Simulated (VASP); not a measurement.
TeWSe: single point with PBEsol+D3(BJ)

The system is TeWSe, a slab with vacuum.

```
CELL_PARAMETERS angstrom
3.30462 0.00000 0.00000
-1.65231 2.86188 0.00000
0.00000 0.00000 26.28000
ATOMIC_POSITIONS crystal
Se 0.66667 0.33333 0.29619
W 0.33333 0.66667 0.35874
Te 0.66667 0.33333 0.43062
```

- Program: VASP 6.6.1
- Task: single point
- Functional: PBEsol
- Dispersion: D3(BJ)
- Potentials or basis: VASP PAW PBE potentials, release 64 (Se, W_sv, Te)
- Cutoff: 400 eV
- k mesh: 12 × 12 × 1
- Occupations: gaussian, width 0.04 eV
- Spin: no spin polarisation
- Dipole correction: yes
- Further INCAR settings: ALGO = Normal; EDIFF = 1e-06; NBANDS = 20; NELMDL = -8

- Largest force: 0.157 eV/Å
- Band gap on the k mesh: 1.47 eV (least direct gap 1.80 eV)
- Dispersion energy per atom: -0.335 eV

Forces in eV/Å, atoms in the order of the input:
```
Se   0.000  0.000 -0.076
W    0.000  0.000 -0.081
Te   0.000  0.000  0.157
```

Levels at points of the mesh, in eV from the valence-band top:
```csv
k point,band 9,band 10,band 11,band 12,band 13,band 14,band 15,band 16,band 17,band 18
"(0.00, 0.00, 0.00)",-2.01,-2.01,-0.60,-0.60,-0.49,3.21,3.21,3.97,4.21,4.21
"(0.50, 0.00, 0.00)",-3.96,-2.65,-2.13,-0.97,-0.25,2.37,2.57,3.63,4.34,4.51
```

Wall time 2.2 min on 1 thread of Intel Xeon 8481C, with other jobs on the host, peak memory 0.36 GiB.

Caveat: the PAW data sets were made with another functional, which shifts forces and pressure a little; spin-orbit coupling is left out, which moves the levels of the heavy elements.
